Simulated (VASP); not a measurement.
# Tm3BF (P1) in VASP: relaxation of cell and atoms with PBE

Aim: the relaxation of cell and atoms of Tm3BF with PBE.

Program: VASP 6.6.1. These are calculated values, not measurements. Logs are shortened: lines on timing, memory, paths and dates and some standing lists are left out, and cuts for length are marked.

### 1 The cell of the first run

The typed cell holds 10 atoms: a = 4.983 Å, b = 4.986 Å, c = 9.841 Å, α = 90.10°, β = 90.10°, γ = 90.02°.

### 2 Relaxation of cell and atoms, PBE

INCAR reads:

```
  PREC = Accurate
  ENCUT = 600
  EDIFF = 1E-7
  ISMEAR = 0
  SIGMA = 0.1
  LREAL = F
  LASPH = T
  NELM = 200
  ALGO = Normal
  ISIF = 3
  LWAVE = F
  LCHARG = F
  GGA = PE
  IBRION = 2
  NSW = 90
  EDIFFG = -0.04
  GGA_COMPAT = F
  NELMIN = 4
  LMAXMIX = 6
```

KPOINTS reads:

```
regular mesh
0
Gamma
  4 4 2
```

POSCAR reads:

```
Tm3BF
1.0
    0.0453270358      4.9829406590     -0.0074310228
   -4.9862575602      0.0435090703     -0.0018731243
    0.0140766425     -0.0025423068      9.8411318895
Tm B F
6 2 2
Direct
    0.9517284790      0.4478658687      0.2608323061
    0.9512649771      0.4498391004      0.7386666182
    0.4501406689      0.9507212962      0.2393951782
    0.4476755857      0.9507610535      0.7601684013
    0.4518088217      0.4571672183      0.9996380855
    0.4587238618      0.4531005978      0.4998452746
    0.4498429505      0.4478352866      0.2495704666
    0.4484657297      0.4496850252      0.7494325882
    0.9383070599      0.4524689144      0.5010748551
    0.4520418656      0.9405556390      0.0013762265
```

Potentials or basis: VASP PAW PBE potentials, release 64 (Tm_3, B, F), 4f in core.

Command:

```
$ cat potpaw_PBE.64/Tm_3/POTCAR potpaw_PBE.64/B/POTCAR potpaw_PBE.64/F/POTCAR > POTCAR
$ mpirun -np 1 vasp_std > vasp.out
```

OUTCAR:

```text
PREC = Accurate
   ENCUT = 600
   EDIFF = 1E-7
   ISMEAR = 0
   LREAL = F
   LASPH = T
   NELM = 200
   ISIF = 3
   GGA = PE
   IBRION = 2
   NSW = 90
   EDIFFG = -0.04
   NELMIN = 4

 ion  position               nearest neighbor table
   1  0.952  0.448  0.261-   9 2.37   7 2.48   7 2.50   6 3.40   6 3.45   3 3.52   3 3.53   3 3.54
                             3 3.55   5 3.58   5 3.58
   2  0.951  0.450  0.739-   9 2.34   8 2.48   8 2.51   6 3.40   6 3.46   4 3.52   4 3.52   4 3.54
                             4 3.55   5 3.58   5 3.58
   3  0.450  0.951  0.239-  10 2.34   7 2.48   7 2.51   5 3.41   5 3.46   1 3.52   1 3.53   1 3.54
                             1 3.55   6 3.57   6 3.58
   4  0.448  0.951  0.760-  10 2.37   8 2.49   8 2.50   5 3.41   5 3.45   2 3.52   2 3.52   2 3.54
                             2 3.55   6 3.56   6 3.59
   5  0.452  0.457  1.000-  10 2.41   7 2.46   8 2.46  10 2.58   3 3.41   4 3.41   4 3.45   3 3.46
                             1 3.58   2 3.58   2 3.58   1 3.58
   6  0.459  0.453  0.500-   9 2.39   8 2.46   7 2.46   9 2.59   2 3.40   1 3.40   1 3.45   2 3.46
                             4 3.56   3 3.57   3 3.58   4 3.59
   7  0.450  0.448  0.250-   5 2.46   6 2.46   3 2.48   1 2.48   1 2.50   3 2.51
   8  0.448  0.450  0.749-   6 2.46   5 2.46   2 2.48   4 2.49   4 2.50   2 2.51
   9  0.938  0.452  0.501-   2 2.34   1 2.37   6 2.39   6 2.59
  10  0.452  0.941  0.001-   3 2.34   4 2.37   5 2.41   5 2.58

  LATTYP: Found a triclinic cell.
 ALAT       =    12.1060229567
 B/A-ratio  =     0.4116258800
 C/A-ratio  =     0.4118980901
 COS(alpha) =     0.0003700562
 COS(beta)  =     0.4105804819
 COS(gamma) =     0.4131899615

  Lattice vectors:

 A1 = (   5.0175079535,   4.9419738955,  -9.8466897880)
 A2 = (   0.0453270358,   4.9829406590,  -0.0074310228)
 A3 = (   4.9862575602,  -0.0435090703,   0.0018731243)

Analysis of symmetry for initial positions (statically):
=====================================================================
 Subroutine PRICEL returns:
 Original cell was already a primitive cell.

 Routine SETGRP: Setting up the symmetry group for a
 triclinic supercell.

 Subroutine GETGRP returns: Found  1 space group operations
 (whereof  1 operations were pure point group operations)
 out of a pool of  2 trial point group operations.

The static configuration has the point symmetry C_1 .

Analysis of symmetry for dynamics (positions and initial velocities):
=====================================================================
 Subroutine PRICEL returns:
 Original cell was already a primitive cell.

 Routine SETGRP: Setting up the symmetry group for a
 triclinic supercell.

 Subroutine GETGRP returns: Found  1 space group operations
 (whereof  1 operations were pure point group operations)
 out of a pool of  2 trial point group operations.

The dynamic configuration has the point symmetry C_1 .

 Subroutine INISYM returns: Found  1 space group operations
 (whereof  1 operations are pure point group operations),
 and found     1 'primitive' translations

----------------------------------------------------------------------------------------

                                     Primitive cell

  volume of cell :     244.5342

  direct lattice vectors                    reciprocal lattice vectors
     0.045327036  4.982940659 -0.007431023     0.001750977  0.200668856  0.000049335
    -4.986257560  0.043509070 -0.001873124    -0.200535400  0.001824587  0.000287315
     0.014076643 -0.002542307  9.841131889    -0.000036847  0.000151872  0.101614420

  length of vectors
     4.983152353  4.986447734  9.841142285     0.200676501  0.200543906  0.101614540

  position of ions in fractional coordinates (direct lattice)
     0.951728479  0.447865869  0.260832306
     0.951264977  0.449839100  0.738666618
     0.450140669  0.950721296  0.239395178
     0.447675586  0.950761054  0.760168401
     0.451808822  0.457167218  0.999638086
     0.458723862  0.453100598  0.499845275
     0.449842950  0.447835287  0.249570467
     0.448465730  0.449685025  0.749432588
     0.938307060  0.452468914  0.501074855
     0.452041866  0.940555639  0.001376226

  ion indices of the primitive-cell ions
   primitive index   ion index
                 1           1
                 2           2
                 3           3
                 4           4
                 5           5
                 6           6
                 7           7
                 8           8
                 9           9
                10          10

----------------------------------------------------------------------------------------

 KPOINTS: regular mesh

Automatic generation of k-mesh.
 Grid dimensions read from file:
 generate k-points for:    4    4    2

 Generating k-lattice:

  Cartesian coordinates                     Fractional coordinates (reciprocal lattice)
     0.000437744  0.050167214  0.000012334     0.250000000 -0.000000000  0.000000000
    -0.050133850  0.000456147  0.000071829    -0.000000000  0.250000000  0.000000000
    -0.000018423  0.000075936  0.050807210     0.000000000  0.000000000  0.500000000

  Length of vectors
     0.050169125  0.050135976  0.050807270

  Shift w.r.t. Gamma in fractional coordinates (k-lattice)
     0.000000000  0.000000000  0.000000000

 Subroutine IBZKPT returns following result:
 ===========================================

 Found     20 irreducible k-points:

 Following reciprocal coordinates:
            Coordinates               Weight
  0.000000  0.000000  0.000000      1.000000
  0.250000 -0.000000  0.000000      2.000000
  0.500000 -0.000000  0.000000      1.000000
  0.000000  0.250000  0.000000      2.000000
  0.250000  0.250000  0.000000      2.000000
  0.500000  0.250000  0.000000      2.000000
[... 12 lines left out ...]
  0.250000  0.500000  0.500000      2.000000
  0.500000  0.500000  0.500000      1.000000
   k-points           NKPTS =     20   k-points in BZ     NKDIM =     20   number of bands    NBANDS=     44
   number of dos      NEDOS =    301   number of ions     NIONS =     10
   total plane-waves  NPLWV = 128000
   dimension x,y,z NGX =    40 NGY =   40 NGZ =   80
   dimension x,y,z NGXF=    80 NGYF=   80 NGZF=  160
   ions per type =               6   2   2
   NGX,Y,Z   is equivalent  to a cutoff of  13.34, 13.34, 13.51 a.u.
   NGXF,Y,Z  is equivalent  to a cutoff of  26.69, 26.67, 27.03 a.u.
 SYSTEM =  unknown system
   PREC   = accura    normal or accurate (medium, high low for compatibility)
   ISTART =      0    job   : 0-new  1-cont  2-samecut
   ICHARG =      2    charge: 1-file 2-atom 10-const
   ISPIN  =      1    spin polarized calculation?
   LNONCOLLINEAR =      F non collinear calculations
   LSORBIT =      F    spin-orbit coupling
   LASPH  =      T    aspherical Exc in radial PAW
   ENCUT  =  600.0 eV  44.10 Ry    6.64 a.u.   9.95  9.96 19.66*2*pi/ulx,y,z
   NELM   =    200;   NELMIN=  4; NELMDL= -5     # of ELM steps
   EDIFF  = 0.1E-06   stopping-criterion for ELM
   LREAL  =      F    real-space projection
   EDIFFG = -.4E-01   stopping-criterion for IOM
   NSW    =     90    number of steps for IOM
   IBRION =      2    ionic relax: 0-MD 1-quasi-New 2-CG
   NFREE  =      1    steps in history (QN), initial steepest desc. (CG)
   ISIF   =      3    stress and relaxation
   ISYM   =      2    0-nonsym 1-usesym 2-fastsym
   POTIM  = 0.5000    time-step for ionic-motion
   TEBEG  =    0.0;   TEEND  =   0.0 temperature during run
   PSTRESS=    0.0 pullay stress
   NELECT =      74.0000    total number of electrons
   NUPDOWN=      -1.0000    fix difference up-down
   EMIN   =  10.00;   EMAX   =-10.00  energy-range for DOS
   EFERMI =   0.00;   METHOD = LEGACY
   ISMEAR =     0;   SIGMA  =   0.10  broadening in eV -4-tet -1-fermi 0-gaus
   EFERMI_NEDOS =   21; number of points for ismear=-14 and -15
   IALGO  =     38    algorithm
   IMIX   =      4    mixing-type and parameters
     AMIX     =   0.40;   BMIX     =  1.00
     AMIX_MAG =   1.60;   BMIX_MAG =  1.00
  volume/ion in A,a.u.               =      24.45       165.02
  Fermi-wavevector in a.u.,A,eV,Ry     =   1.099104  2.077006 16.436248  1.208030
  Thomas-Fermi vector in A             =   2.235493
   LORBIT       =      0    0 simple, 1 ext, 2 COOP (PROOUT), +10 PAW based schemes
   GGA     = PE    functional components
   LHFCALC =     F    Hartree Fock is set to
   AEXX    =    0.0000 exact exchange contribution
   IVDW    =     0    specifies the selected vdW correction
   LEPSILON=     F    determine dielectric tensor
   LRPA    =     F    only Hartree local field effects (RPA)
 conjugate gradient relaxation of ions
 non-spin polarized calculation
 Gauss-broadening in eV      SIGMA  =   0.10
  energy-cutoff  :      600.00
  volume of cell :      244.53
 maximum number of plane-waves:      8186
   NGX = 19   NGY = 19   NGZ = 39

--------------------------------------- Ionic step        1  -------------------------------------------

 number of electron      74.0000000 magnetization

 Free energy of the ion-electron system (eV)
  ---------------------------------------------------
  ext. energy  EPLUGINS =         0.00000000
  ---------------------------------------------------
  free energy    TOTEN  =       -52.30378563 eV

  energy without entropy =      -52.26347131  energy(sigma->0) =      -52.28362847

------------------------ aborting loop because EDIFF is reached ----------------------------------------

  FORCE on cell =-STRESS in cart. coord.  units (eV):
  Direction    XX          YY          ZZ          XY          YZ          ZX
  --------------------------------------------------------------------------------------
  -------------------------------------------------------------------------------------
  Total        0.5883360      0.8382458      2.2187909      0.0031111      0.1079535     -0.1077746
  in kB        3.8547521      5.4921503     14.5374224      0.0203841      0.7073067     -0.7061343
  external PRESSURE =       7.9614416 kB  Pullay stress =       0.0000000 kB
[... 161 lines left out ...]
  energy  without entropy=      -52.2744338046  energy(sigma->0) =      -52.29542192

--------------------------------------- Ionic step        5  -------------------------------------------

 number of electron      74.0000000 magnetization

 Free energy of the ion-electron system (eV)
  ---------------------------------------------------
  ext. energy  EPLUGINS =         0.00000000
  ---------------------------------------------------
  free energy    TOTEN  =       -52.31741904 eV

  energy without entropy =      -52.27613396  energy(sigma->0) =      -52.29677650

 E-fermi :   2.3779     XC(G=0):  -9.1696

 val. band max:        2.3610137995   @ k =   0.5000   0.5000   0.0000
 cond. band min:       2.3898725212   @ k =   0.5000  -0.0000   0.0000
 fundamental gap:      0.0288587217
 Fermi energy:         2.3779226590

 k-point     1 :       0.0000    0.0000    0.0000
  band No.  band energies     occupation
      1     -24.1989      2.00000
      2     -24.1661      2.00000
      3     -23.5720      2.00000
      4     -23.5652      2.00000
      5     -23.4973      2.00000
      6     -23.4114      2.00000
[... 966 lines left out ...]
  FREE ENERGIE OF THE ION-ELECTRON SYSTEM (eV)
  ---------------------------------------------------
  free  energy   TOTEN  =       -52.3174190437 eV

  energy  without entropy=      -52.2761339569  energy(sigma->0) =      -52.29677650

 reached required accuracy - stopping structural energy minimisation
```

Run time: 26 min. Hardware: 1 thread of AMD EPYC 7R43 (Zen 3), shared host; peak memory 0.48 GiB.

Results:

| Quantity | Value |
| --- | --- |
| Free energy | -52.3174 eV |
| Relaxed volume | 24.72 Å³/atom |
| Relaxed cell | a = 4.989 Å, b = 4.982 Å, c = 9.944 Å, α = 89.96°, β = 89.93°, γ = 90.03° |
| Space group after relaxing (to 0.1 Å) | Ama2 (No. 40) |
| Energy gained by relaxing | 1.4 meV/atom |
| Ionic steps | 5 |
| Pressure after relaxing | 0.1 GPa |
| Largest force after relaxing | 0.037 eV/Å |
| Band gap on the k mesh | zero (bands 37 and 38 overlap by 0.63 eV) |

Forces on the atoms (eV/Å):
```
Tm  -0.006 -0.013  0.020
Tm  -0.005  0.007 -0.016
Tm  -0.011  0.001 -0.011
Tm   0.031  0.004  0.021
Tm   0.025 -0.002 -0.012
Tm   0.007 -0.033  0.010
B    0.000  0.009  0.001
B   -0.022  0.002  0.008
F    0.009  0.032 -0.009
F   -0.028 -0.006 -0.013
```

The path:
| step | energy change (eV) | largest force (eV/Å) | pressure (GPa) | volume (Å³) |
| --- | --- | --- | --- | --- |
| 1 | 0.0000 | 0.0793 | 0.80 | 244.53 |
| 2 | -0.0103 | 0.0875 | -0.34 | 248.86 |
| 3 | -0.0114 | 0.0773 | -0.07 | 247.82 |
| 4 | -0.0126 | 0.0602 | -0.03 | 247.63 |
| 5 | -0.0136 | 0.0375 | 0.08 | 247.17 |

Final structure:
```xyz
10
Lattice="0.0456 4.9892 0.0000 -4.9817 0.0433 0.0044 0.0018 0.0124 9.9438" Properties=species:S:1:pos:R:3 pbc="T T T"
Tm   -2.1889    4.7713    2.6029
Tm   -2.1942    4.7714    7.3436
Tm   -4.7135    2.2880    2.3744
Tm   -4.7195    2.2873    7.5763
Tm   -2.2505    2.2747    0.0026
Tm   -2.2326    2.3071    4.9728
B    -2.2159    2.2669    2.4875
B    -2.2177    2.2690    7.4585
F    -2.2082    4.7144    4.9756
F    -4.6686    2.2944    0.0070
```

Levels at points of the mesh, in eV from the Fermi level:
| k point | band 35 | band 36 | band 37 | band 38 | band 39 | band 40 |
| --- | --- | --- | --- | --- | --- | --- |
| (0.00, 0.00, 0.00) | -0.32 | -0.31 | -0.27 | -0.21 | 0.18 | 0.24 |
| (0.50, 0.00, 0.00) | -0.64 | -0.40 | -0.06 | -0.04 | 0.01 | 0.40 |
| (0.00, 0.50, 0.00) | -0.65 | -0.40 | -0.06 | -0.04 | 0.02 | 0.39 |
| (0.50, 0.50, 0.00) | -0.10 | -0.02 | 0.41 | 0.42 | 0.78 | 1.02 |
| (0.00, 0.00, 0.50) | -0.52 | -0.51 | -0.04 | -0.04 | 0.09 | 0.09 |
| (0.50, 0.00, 0.50) | -0.49 | -0.48 | -0.38 | 0.36 | 0.44 | 0.47 |
| (0.00, 0.50, 0.50) | -0.49 | -0.48 | -0.38 | 0.35 | 0.44 | 0.47 |
| (0.50, 0.50, 0.50) | -0.08 | -0.08 | 0.39 | 0.40 | 0.93 | 0.93 |

Caveat: spin-orbit coupling is left out, which moves the levels of the heavy elements; the 4f electrons are frozen in the core, so they carry no moment and show no levels; the run has no spin polarisation.

The gap in the log of VASP goes by the Fermi energy; the results here count the filled bands.